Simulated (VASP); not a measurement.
# Sn2TeO3 (R-3m) in VASP: notebook, part 2 of 2

VASP 6.6.1.

## 3. Single point, PBE

This run uses another cell than the first one, of 19.83 Å³/atom.

Contents of INCAR:

```
ALGO = Normal
EDIFF = 1E-6
ENCUT = 600
GGA = PE
GGA_COMPAT = False
ISIF = 2
ISMEAR = 0
LASPH = True
LCHARG = True
LELF = True
LREAL = False
LVHAR = True
LWAVE = False
NBANDS = 35
NELM = 120
PREC = Accurate
SIGMA = 0.15
```

Contents of KPOINTS:

```
k-points
0
Gamma
  3 3 3
```

Contents of POSCAR:

```
Sn2TeO3
1.0
    2.8946062827      1.6712017149      4.0989200650
   -2.8946062827      1.6712017149      4.0989200650
    0.0000000000     -3.3424034347      4.0989200629
Sn Te O
2 1 3
Direct
    0.7293658416      0.7293658416      0.7293658416
    0.2706341584      0.2706341584      0.2706341584
    0.0000000000      0.0000000000      0.0000000000
    0.0000000000      0.5000000000      0.0000000000
    0.5000000000      0.0000000000      0.0000000000
    0.0000000000      0.0000000000      0.5000000000
```

Potentials or basis: VASP PAW PBE potentials, release 64 (Sn_d, Te, O).

Launch:

```bash
> cat potpaw_PBE.64/Sn_d/POTCAR potpaw_PBE.64/Te/POTCAR potpaw_PBE.64/O/POTCAR > POTCAR
> mpirun -np 1 vasp_std > vasp.out
```

OUTCAR:

```text
EDIFF = 1E-6
   ENCUT = 600
   GGA = PE
   ISIF = 2
   ISMEAR = 0
   LASPH = True
   LREAL = False
   NELM = 120
   PREC = Accurate

 ion  position               nearest neighbor table
   1  0.729  0.729  0.729-   4 2.10   5 2.10   6 2.10   3 3.33   3 3.43   3 3.43   3 3.43   2 3.68
                             2 3.68   2 3.68
   2  0.271  0.271  0.271-   4 2.10   5 2.10   6 2.10   3 3.33   3 3.43   3 3.43   3 3.43   1 3.68
                             1 3.68   1 3.68
   3  0.000  0.000  0.000-   6 2.64   6 2.64   4 2.64   5 2.64   4 2.64   5 2.64   1 3.33   2 3.33
                             2 3.43   1 3.43   2 3.43   1 3.43   2 3.43   1 3.43
   4  0.000  0.500  0.000-   1 2.10   2 2.10   3 2.64   3 2.64
   5  0.500  0.000  0.000-   1 2.10   2 2.10   3 2.64   3 2.64
   6  0.000  0.000  0.500-   1 2.10   2 2.10   3 2.64   3 2.64

  LATTYP: Found a trigonal (rhomboedric) cell.
 ALAT       =     5.2889324445
 COS(alpha) =     0.4009363658

  Lattice vectors:

 A1 = (   2.8946062827,   1.6712017149,   4.0989200650)
 A2 = (  -2.8946062827,   1.6712017149,   4.0989200650)
 A3 = (   0.0000000000,  -3.3424034347,   4.0989200629)

[... 167 lines left out ...]
 cond. band min:       5.3043131898   @ k =   0.3333   0.3333  -0.0000
 fundamental gap:      0.1476452205
 Fermi energy:         5.2895322867

 k-point     1 :       0.0000    0.0000    0.0000
  band No.  band energies     occupation
      1     -16.1314      2.00000
      2     -16.1314      2.00000
      3     -15.7957      2.00000
      4     -15.7957      2.00000
      5     -15.7253      2.00000
      6     -15.7253      2.00000
[... 217 lines left out ...]
     34      12.9938      0.00000
     35      13.9096      0.00000

------------------------ aborting loop because EDIFF is reached ----------------------------------------

  FORCE on cell =-STRESS in cart. coord.  units (eV):
  Direction    XX          YY          ZZ          XY          YZ          ZX
  --------------------------------------------------------------------------------------
  -------------------------------------------------------------------------------------
  Total        0.3293086      0.3293086      0.1756737      0.0000000      0.0000000     -0.0000000
  in kB        4.4348050      4.4348050      2.3658009      0.0000000      0.0000000     -0.0000000
  external PRESSURE =       3.7451370 kB  Pullay stress =       0.0000000 kB

 VOLUME and BASIS-vectors are now :
 -----------------------------------------------------------------------------
  energy-cutoff  :      600.00
  volume of cell :      118.97
      direct lattice vectors                 reciprocal lattice vectors
     2.894606283  1.671201715  4.098920065     0.172735063  0.099728635  0.081322233
    -2.894606283  1.671201715  4.098920065    -0.172735063  0.099728635  0.081322233
     0.000000000 -3.342403435  4.098920063     0.000000000 -0.199457271  0.081322233

 POSITION                                       TOTAL-FORCE (eV/Angst)
 -----------------------------------------------------------------------------------
      0.00000     -0.00000      8.96884        -0.000000      0.000000     -0.073229
      0.00000     -0.00000      3.32792        -0.000000     -0.000000      0.073229
      0.00000      0.00000      0.00000        -0.000000     -0.000000     -0.000000
     -1.44730      0.83560      2.04946        -0.000000     -0.000000      0.000000
      1.44730      0.83560      2.04946        -0.000000     -0.000000     -0.000000
      0.00000     -1.67120      2.04946         0.000000     -0.000000     -0.000000
 -----------------------------------------------------------------------------------
    total drift:                               -0.000000      0.000000      0.000000

  FREE ENERGIE OF THE ION-ELECTRON SYSTEM (eV)
  ---------------------------------------------------
  free  energy   TOTEN  =       -29.4059899071 eV

  energy  without entropy=      -29.3658710280  energy(sigma->0) =      -29.38593047
```

OSZICAR:

```text
N       E                     dE             d eps       ncg     rms          rms(c)
DAV:   1     0.628250022505E+03    0.62825E+03   -0.26332E+04   431   0.207E+03
DAV:   2     0.837656641007E+02   -0.54448E+03   -0.51970E+03   428   0.565E+02
DAV:   3    -0.276124932202E+02   -0.11138E+03   -0.10765E+03   502   0.205E+02
DAV:   4    -0.356534372111E+02   -0.80409E+01   -0.79336E+01   472   0.578E+01
DAV:   5    -0.358850868304E+02   -0.23165E+00   -0.23119E+00   520   0.107E+01    0.161E+01
DAV:   6    -0.297582699069E+02    0.61268E+01   -0.27082E+01   605   0.568E+01    0.823E+00
DAV:   7    -0.294545121711E+02    0.30376E+00   -0.44799E+00   492   0.126E+01    0.759E+00
DAV:   8    -0.294611404477E+02   -0.66283E-02   -0.36721E-01   469   0.323E+00    0.692E+00
DAV:   9    -0.294977336911E+02   -0.36593E-01   -0.20810E-01   632   0.412E+00    0.322E+00
DAV:  10    -0.294060032364E+02    0.91730E-01   -0.18814E-01   520   0.355E+00    0.732E-01
DAV:  11    -0.294090804831E+02   -0.30772E-02   -0.23698E-02   462   0.984E-01    0.639E-01
DAV:  12    -0.294065078267E+02    0.25727E-02   -0.55699E-03   520   0.467E-01    0.260E-01
DAV:  13    -0.294059724243E+02    0.53540E-03   -0.21522E-03   648   0.292E-01    0.156E-01
DAV:  14    -0.294059936556E+02   -0.21231E-04   -0.30142E-04   576   0.103E-01    0.922E-02
DAV:  15    -0.294060069731E+02   -0.13317E-04   -0.24333E-05   477   0.313E-02    0.654E-02
DAV:  16    -0.294059894496E+02    0.17523E-04   -0.52372E-05   450   0.482E-02    0.138E-02
DAV:  17    -0.294059899071E+02   -0.45750E-06   -0.41410E-06   418   0.121E-02
   1 F= -.29405990E+02 E0= -.29385930E+02  d E =-.401189E-01
```

It took 46 s on 1 thread of Intel Xeon Platinum 8259CL at 2.50GHz (Skylake/Cascade Lake), shared host; peak memory 0.27 GiB.

Results:

| Property | Result |
| --- | --- |
| Free energy | -29.4060 eV |
| Pressure | 0.4 GPa |
| Largest force | 0.073 eV/Å |
| Band gap on the k mesh | zero (bands 26 and 27 overlap by 1.88 eV) |

Forces in eV/Å, atoms in the order of the input:
```
Sn   0.000  0.000 -0.073
Sn   0.000  0.000  0.073
Te   0.000  0.000  0.000
O    0.000  0.000  0.000
O    0.000  0.000  0.000
O    0.000  0.000  0.000
```

Caveat: the k points lie up to 0.45 Å⁻¹ apart, too coarse for converged energies and pressures of a metal; spin-orbit coupling is left out, which moves the levels of the heavy elements.

The gap in the log of VASP goes by the Fermi energy; the results here count the filled bands.